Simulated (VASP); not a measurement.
Wanted: the native input for a VASP 6.6.1 run.

* Task: single point
* Functional: LDA
* Potentials or basis: VASP PAW LDA potentials, release 64 (F, C)
* Cutoff: 720 eV
* k mesh: 1 × 1 × 1
* Occupations: gaussian, width 0.03 eV
* Spin: no spin polarisation
* Tolerance level: screening
* Purpose: energy
* Further INCAR settings: ALGO = Normal; EDIFF = 1e-08; NBANDS = 42; NELMDL = -8; ISIF = 0

The structure of F4C lies in POSCAR:

```
CF4
1.0
   12.0000000000      0.0000000000      0.0000000000
    0.0000000000     11.0000000000      0.0000000000
    0.0000000000      0.0000000000     11.0000000000
F C
4 1
Direct
    0.4174333300      0.4852545500      0.5919863600
    0.5847333300      0.4373818200      0.5402227300
    0.4496083300      0.4115000000      0.4141954500
    0.5046583300      0.5923181800      0.4586954500
    0.4891083300      0.4816181800      0.5085500000
```

This cell differs from its parent crystal: last atom moved by 0.08 Å along z.

These files were run (other wordings do the same):

INCAR

```
SYSTEM = CF4
GGA      = CA             ! functional
ISMEAR   = 0              ! smearing method
SIGMA    = 0.03           ! smearing width, eV
LWAVE    = .FALSE.        ! write WAVECAR
LCHARG   = .FALSE.        ! write CHGCAR
ISIF     = 0              ! what is computed and relaxed
PREC     = Accurate       ! precision mode
LASPH    = .TRUE.         ! aspherical terms in the spheres
LREAL    = .FALSE.        ! projectors in reciprocal space
ALGO     = Normal         ! electronic algorithm
EDIFF    = 1E-8           ! SCF threshold, eV
NELM     = 120            ! most SCF steps
GGA_COMPAT= .FALSE.      
ENCUT    = 720            ! plane-wave cutoff, eV
EFERMI   = MIDGAP       
NELMDL   = -8           
NBANDS   = 42             ! bands
```

KPOINTS

```
k-points
0
Gamma
  1 1 1
```

Potentials or basis: VASP PAW LDA potentials, release 64 (F, C).

The run is started by

```console
$ cat potpaw_LDA.64/F/POTCAR potpaw_LDA.64/C/POTCAR > POTCAR
$ mpirun -np 1 vasp_gam > vasp.out
```

Results of the run:

```
Largest force                   : 4.647 eV/Å
Gap between the frontier levels : 9.72 eV
```

Caveat: the cell differs from its parent crystal (last atom moved by 0.08 Å along z).

Wall time 4.7 min on 1 thread of Intel(R) Xeon(R) Platinum 8259CL CPU @ 2.50GHz (Skylake/Cascade Lake), on a shared host, peak memory 1.2 GiB.
